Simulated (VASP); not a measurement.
# PtS2 in VASP: single point with PBE+D3(BJ)

Aim: the single point of PtS2 with PBE+D3(BJ).

Program: VASP 6.6.1. These are calculated values, not measurements. Logs are shortened: lines on timing, memory, paths and dates and some standing lists are left out, and cuts for length are marked.

**1. The cell of the first run**

The cell holds a slab with vacuum, 3 atoms: a = 3.580 Å, b = 3.580 Å, c = 23.540 Å, α = 90.00°, β = 90.00°, γ = 120.00°.

**2. Single point, PBE+D3(BJ)**

Contents of INCAR:

```
SYSTEM = PtS2
PREC = Accurate ; ENCUT = 400
EDIFF = 1E-6 ; ISMEAR = 0
SIGMA = 0.04 ; LREAL = .False.
LASPH = .True. ; NELM = 120
ALGO = Normal ; ISIF = 2
LWAVE = .False. ; LCHARG = .False.
LDIPOL = .True. ; IDIPOL = 3
DIPOL = 0.5 0.5 0.635 ; GGA = PE
IVDW = 12 ; NBANDS = 18
GGA_COMPAT = .False. ; NELMDL = -8
```

Contents of KPOINTS:

```
regular mesh
0
Gamma
  12 12 1
  0 0 0
```

Contents of POSCAR:

```
PtS2
1.0
    3.5796551128      0.0000000000      0.0000000000
   -1.7898275564      3.1000722645      0.0000000000
    0.0000000000      0.0000000000     23.5400000000
S Pt
2 1
Direct
    0.6666666667      0.3333333333      0.5829296965
    0.3333333333      0.6666666667      0.6864357343
    0.0000000000      0.0000000000      0.6345811330
```

Potentials or basis: VASP PAW PBE potentials, release 64 (S, Pt).

On the command line:

```
cat potpaw_PBE.64/S/POTCAR potpaw_PBE.64/Pt/POTCAR > POTCAR
mpirun -np 1 vasp_std > vasp.out
```

OUTCAR:

```text
SYSTEM = PtS2
   PREC = Accurate
   ENCUT = 400
   EDIFF = 1E-6
   ISMEAR = 0
   LREAL = .False.
   LASPH = .True.
   NELM = 120
   ISIF = 2
   GGA = PE
   IVDW = 12
   NELMDL = -8
 IVDW          = 12

 ion  position               nearest neighbor table
   1  0.667  0.333  0.583-   3 2.40   3 2.40   3 2.40
   2  0.333  0.667  0.686-   3 2.40   3 2.40   3 2.40
   3  0.000  0.000  0.635-   1 2.40   1 2.40   1 2.40   2 2.40   2 2.40   2 2.40

  LATTYP: Found a hexagonal cell.
 ALAT       =     3.5796551128
 C/A-ratio  =     6.5760525129

  Lattice vectors:

 A1 = (   3.5796551128,   0.0000000000,   0.0000000000)
 A2 = (  -1.7898275564,   3.1000722645,   0.0000000000)
 A3 = (   0.0000000000,   0.0000000000,  23.5400000000)

Analysis of symmetry for initial positions (statically):
=====================================================================
 Subroutine PRICEL returns:
 Original cell was already a primitive cell.

 Routine SETGRP: Setting up the symmetry group for a
 hexagonal supercell.

 Subroutine GETGRP returns: Found  6 space group operations
 (whereof  6 operations were pure point group operations)
 out of a pool of 24 trial point group operations.

The static configuration has the point symmetry C_3v.

Analysis of symmetry for dynamics (positions and initial velocities):
=====================================================================
 Subroutine PRICEL returns:
 Original cell was already a primitive cell.

 Routine SETGRP: Setting up the symmetry group for a
 hexagonal supercell.

 Subroutine GETGRP returns: Found  6 space group operations
 (whereof  6 operations were pure point group operations)
 out of a pool of 24 trial point group operations.

The dynamic configuration has the point symmetry C_3v.

 Subroutine INISYM returns: Found  6 space group operations
 (whereof  6 operations are pure point group operations),
 and found     1 'primitive' translations

----------------------------------------------------------------------------------------

                                     Primitive cell

  volume of cell :     261.2278

  direct lattice vectors                    reciprocal lattice vectors
     3.579655113  0.000000000  0.000000000     0.279356521  0.161286563  0.000000000
    -1.789827556  3.100072265  0.000000000     0.000000000  0.322573126  0.000000000
     0.000000000  0.000000000 23.540000000     0.000000000  0.000000000  0.042480884

  length of vectors
     3.579655113  3.579655113 23.540000000     0.322573126  0.322573126  0.042480884

  position of ions in fractional coordinates (direct lattice)
     0.666666667  0.333333333  0.582929697
     0.333333333  0.666666667  0.686435734
     0.000000000  0.000000000  0.634581133

  ion indices of the primitive-cell ions
   primitive index   ion index
                 1           1
                 2           2
                 3           3

----------------------------------------------------------------------------------------

 KPOINTS: regular mesh

Automatic generation of k-mesh.
 Grid dimensions read from file:
 generate k-points for:   12   12    1

 Generating k-lattice:

  Cartesian coordinates                     Fractional coordinates (reciprocal lattice)
     0.023279710  0.013440547  0.000000000     0.083333333  0.000000000  0.000000000
     0.000000000  0.026881094  0.000000000     0.000000000  0.083333333  0.000000000
     0.000000000  0.000000000  0.042480884     0.000000000  0.000000000  1.000000000

  Length of vectors
     0.026881094  0.026881094  0.042480884

  Shift w.r.t. Gamma in fractional coordinates (k-lattice)
     0.000000000  0.000000000  0.000000000

 Subroutine IBZKPT returns following result:
 ===========================================

 Found     19 irreducible k-points:

 Following reciprocal coordinates:
            Coordinates               Weight
  0.000000  0.000000  0.000000      1.000000
  0.083333  0.000000  0.000000      6.000000
  0.166667  0.000000  0.000000      6.000000
  0.250000  0.000000  0.000000      6.000000
  0.333333  0.000000  0.000000      6.000000
  0.416667  0.000000  0.000000      6.000000
[... 11 lines left out ...]
  0.333333  0.250000  0.000000     12.000000
  0.333333  0.333333  0.000000      2.000000
   k-points           NKPTS =     19   k-points in BZ     NKDIM =     19   number of bands    NBANDS=     18
   number of dos      NEDOS =    301   number of ions     NIONS =      3
   total plane-waves  NPLWV =  92160
   dimension x,y,z NGX =    24 NGY =   24 NGZ =  160
   dimension x,y,z NGXF=    48 NGYF=   48 NGZF=  320
   ions per type =               2   1
   NGX,Y,Z   is equivalent  to a cutoff of  11.15, 11.15, 11.30 a.u.
   NGXF,Y,Z  is equivalent  to a cutoff of  22.29, 22.29, 22.60 a.u.
 SYSTEM =  PtS2
   PREC   = accura    normal or accurate (medium, high low for compatibility)
   ISTART =      0    job   : 0-new  1-cont  2-samecut
   ICHARG =      2    charge: 1-file 2-atom 10-const
   ISPIN  =      1    spin polarized calculation?
   LNONCOLLINEAR =      F non collinear calculations
   LSORBIT =      F    spin-orbit coupling
   LASPH  =      T    aspherical Exc in radial PAW
   ENCUT  =  400.0 eV  29.40 Ry    5.42 a.u.   5.84  5.84 38.39*2*pi/ulx,y,z
   NELM   =    120;   NELMIN=  2; NELMDL= -8     # of ELM steps
   EDIFF  = 0.1E-05   stopping-criterion for ELM
   LREAL  =      F    real-space projection
   EDIFFG = 0.1E-04   stopping-criterion for IOM
   NSW    =      0    number of steps for IOM
   IBRION =     -1    ionic relax: 0-MD 1-quasi-New 2-CG
   NFREE  =      0    steps in history (QN), initial steepest desc. (CG)
   ISIF   =      2    stress and relaxation
   ISYM   =      2    0-nonsym 1-usesym 2-fastsym
   POTIM  = 0.5000    time-step for ionic-motion
   TEBEG  =    0.0;   TEEND  =   0.0 temperature during run
   PSTRESS=    0.0 pullay stress
   NELECT =      22.0000    total number of electrons
   NUPDOWN=      -1.0000    fix difference up-down
   EMIN   =  10.00;   EMAX   =-10.00  energy-range for DOS
   EFERMI =   0.00;   METHOD = LEGACY
   ISMEAR =     0;   SIGMA  =   0.04  broadening in eV -4-tet -1-fermi 0-gaus
   EFERMI_NEDOS =   21; number of points for ismear=-14 and -15
   IALGO  =     38    algorithm
   IMIX   =      4    mixing-type and parameters
     AMIX     =   0.40;   BMIX     =  1.00
     AMIX_MAG =   1.60;   BMIX_MAG =  1.00
  volume/ion in A,a.u.               =      87.08       587.62
  Fermi-wavevector in a.u.,A,eV,Ry     =   0.717589  1.356047  7.006106  0.514934
  Thomas-Fermi vector in A             =   1.806308
   LORBIT       =      0    0 simple, 1 ext, 2 COOP (PROOUT), +10 PAW based schemes
   GGA     = PE    functional components
   LHFCALC =     F    Hartree Fock is set to
   AEXX    =    0.0000 exact exchange contribution
   IVDW    =    12    specifies the selected vdW correction
   LEPSILON=     F    determine dielectric tensor
   LRPA    =     F    only Hartree local field effects (RPA)
 non-spin polarized calculation
 Gauss-broadening in eV      SIGMA  =   0.04
  energy-cutoff  :      400.00
  volume of cell :      261.23
 maximum number of plane-waves:      4774
 NGX is ok and might be reduce to    24
   NGX = 11   NGY = 11   NGZ = 77

 dipolmoment           0.000000      0.000000      0.000394 electrons x Angstroem

 number of electron      22.0000000 magnetization

 dipolmoment           0.000000      0.000000     -0.000046 electrons x Angstroem

 Free energy of the ion-electron system (eV)
  ---------------------------------------------------
  ext. energy  EPLUGINS =         0.00000000
  ---------------------------------------------------
  free energy    TOTEN  =       -15.45737366 eV

  energy without entropy =      -15.45737366  energy(sigma->0) =      -15.45737366

 E-fermi :  -3.5336     XC(G=0):  -2.7832

 val. band max:       -3.7756652460   @ k =   0.1667   0.1667   0.0000
 cond. band min:      -2.0106680143   @ k =   0.2500   0.0000   0.0000
 fundamental gap:      1.7649972317
 Fermi energy:        -3.5336484050

 k-point     1 :       0.0000    0.0000    0.0000
  band No.  band energies     occupation
      1     -17.7718      2.00000
      2     -15.5258      2.00000
      3      -9.3382      2.00000
      4      -9.3382      2.00000
      5      -8.9228      2.00000
      6      -6.6320      2.00000
[... 10 lines left out ...]
     17       2.5136      0.00000
     18       3.3409      0.00000

 k-point     2 :       0.0833    0.0000    0.0000
  band No.  band energies     occupation
      1     -17.6868      2.00000
      2     -15.5480      2.00000
      3      -9.3237      2.00000
      4      -9.2835      2.00000
      5      -8.8465      2.00000
      6      -6.7636      2.00000
[... 10 lines left out ...]
     17       2.7921      0.00000
     18       3.4475      0.00000

 k-point     3 :       0.1667    0.0000    0.0000
  band No.  band energies     occupation
      1     -17.4424      2.00000
      2     -15.6091      2.00000
      3      -9.2667      2.00000
      4      -9.1359      2.00000
      5      -8.6330      2.00000
      6      -7.1951      2.00000
[... 10 lines left out ...]
     17       3.1039      0.00000
     18       3.6598      0.00000

 k-point     4 :       0.2500    0.0000    0.0000
  band No.  band energies     occupation
      1     -17.0731      2.00000
      2     -15.6924      2.00000
      3      -9.1775      2.00000
      4      -8.9491      2.00000
      5      -8.4041      2.00000
      6      -7.7564      2.00000
[... 270 lines left out ...]
      4      -8.8446      2.00000
      5      -8.3490      2.00000
      6      -7.4756      2.00000
[... 10 lines left out ...]
     17       5.4699      0.00000
     18       5.7101      0.00000

 k-point    18 :       0.3333    0.2500    0.0000
  band No.  band energies     occupation
      1     -15.9612      2.00000
      2     -15.8734      2.00000
      3      -9.4354      2.00000
      4      -8.8723      2.00000
      5      -8.4312      2.00000
      6      -7.2897      2.00000
[... 10 lines left out ...]
     17       5.5360      0.00000
     18       5.9890      0.00000

 k-point    19 :       0.3333    0.3333    0.0000
  band No.  band energies     occupation
      1     -15.8904      2.00000
      2     -15.8780      2.00000
      3      -9.1330      2.00000
      4      -8.8900      2.00000
      5      -8.8838      2.00000
      6      -7.2062      2.00000
[... 10 lines left out ...]
     17       5.6029      0.00000
     18       5.6229      0.00000

------------------------ aborting loop because EDIFF is reached ----------------------------------------

 vacuum level on the upper side and lower side of the slab       (xc-potential included)        -0.280        -0.278

 Edisp (eV)   -0.81269

 E8    (eV) :    -0.3499

  FORCE on cell =-STRESS in cart. coord.  units (eV):
  Direction    XX          YY          ZZ          XY          YZ          ZX
  --------------------------------------------------------------------------------------
  -------------------------------------------------------------------------------------
  Total      -0.89694    -0.89694     0.00183     0.00000     0.00000     0.00000
  in kB      -5.50117    -5.50117     0.01120     0.00000     0.00000     0.00000
  external pressure =       -3.66 kB  Pullay stress =        0.00 kB

 VOLUME and BASIS-vectors are now :
 -----------------------------------------------------------------------------
  energy-cutoff  :      400.00
  volume of cell :      261.23
      direct lattice vectors                 reciprocal lattice vectors
     3.579655113  0.000000000  0.000000000     0.279356521  0.161286563  0.000000000
    -1.789827556  3.100072265  0.000000000     0.000000000  0.322573126  0.000000000
     0.000000000  0.000000000 23.540000000     0.000000000  0.000000000  0.042480884

 POSITION                                       TOTAL-FORCE (eV/Angst)
 -----------------------------------------------------------------------------------
      1.78983      1.03336     13.72217         0.000000      0.000000     -0.011427
     -0.00000      2.06671     16.15870        -0.000000      0.000000     -0.032131
      0.00000      0.00000     14.93804         0.000000     -0.000000      0.043558
 -----------------------------------------------------------------------------------
    total drift:                               -0.000000     -0.000000     -0.000395

  FREE ENERGIE OF THE ION-ELECTRON SYSTEM (eV)
  ---------------------------------------------------
  free  energy   TOTEN  =       -16.2700612245 eV

  energy  without entropy=      -16.2700612245  energy(sigma->0) =      -16.27006122

 vacuum level on the upper side and lower side of the slab         2.294         2.294
```

Wall time 63 s (1 thread of Intel Xeon (Emerald Rapids), shared host); peak memory 0.3 GiB.

Results:

* Free energy: -16.2701 eV
* Largest force: 0.044 eV/Å
* Band gap on the k mesh: 1.76 eV (least direct gap 1.90 eV)
* Dispersion energy per atom: -0.271 eV

Forces in eV/Å, atoms in the order of the input:
```
S    0.000  0.000 -0.011
S    0.000  0.000 -0.032
Pt   0.000  0.000  0.044
```

Caveat: spin-orbit coupling is left out, which moves the levels of the heavy elements.
